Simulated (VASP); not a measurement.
Wanted: the native input for a VASP 6.6.1 run.

```yaml
Task: single point
Functional: PBEsol
Potentials_or_basis: VASP PAW PBE potentials, release 64 (Ti_sv, Cu, N)
Cutoff: 600 eV
k_mesh: 4 × 4 × 4
Occupations: fermi-dirac, width 0.03 eV
Spin: no spin polarisation
Dipole_correction: no
Further_INCAR_settings: ALGO = Normal; EDIFF = 1e-06; NBANDS = 55
```

The structure of TiCu2N2 lies in POSCAR:

```
TiCu2N2
1.0
    5.4144333645     -0.6843185153     -0.1665410800
    2.0872987817      4.7259233232      0.5887601818
    1.8898877755      2.2651751320      4.2819903336
Ti Cu N
2 4 4
Direct
    0.7500000236      0.4903311700      0.0096689398
    0.2499999764      0.5096688300      0.9903310602
    0.8311029741      0.8048941808      0.2931646998
    0.1688970259      0.1951058192      0.7068353002
    0.6688970281      0.2068377958      0.6951037087
    0.3311029719      0.7931622042      0.3048962913
    0.9504291889      0.3813987333      0.3327654280
    0.0495708111      0.6186012667      0.6672345720
    0.5495730454      0.1672371465      0.1185921114
    0.4504269546      0.8327628535      0.8814078886
```

One way to write it, as run:

INCAR

```
SYSTEM = TiCu2N2
ALGO = Normal ; EDIFF = 1E-6
ENCUT = 600 ; GGA = PS
GGA_COMPAT = .FALSE. ; ISIF = 2
ISMEAR = -1 ; LASPH = .TRUE.
LCHARG = .FALSE. ; LREAL = .FALSE.
LWAVE = .FALSE. ; NBANDS = 55
NELM = 120 ; PREC = Accurate
SIGMA = 0.03
```

KPOINTS

```
k-points
0
G
  4 4 4
  0 0 0
```

Potentials or basis: VASP PAW PBE potentials, release 64 (Ti_sv, Cu, N).

Launch:

```sh
$ cat potpaw_PBE.64/Ti_sv/POTCAR potpaw_PBE.64/Cu/POTCAR potpaw_PBE.64/N/POTCAR > POTCAR
$ mpirun -np 1 vasp_std > vasp.out
```

Results of the run:

```json
{
 "Pressure": "0.5 GPa",
 "Largest force": "0.035 eV/Å",
 "Band gap on the k mesh": "zero (bands 44 and 45 overlap by 0.33 eV)"
}
```

Caveat: the k points lie up to 0.39 Å⁻¹ apart; the PAW data sets were made with another functional, which shifts forces and pressure a little.

It took 4.5 min on 1 thread of Intel(R) Xeon(R) Processor (Emerald Rapids), on a shared host, peak memory 0.36 GiB.
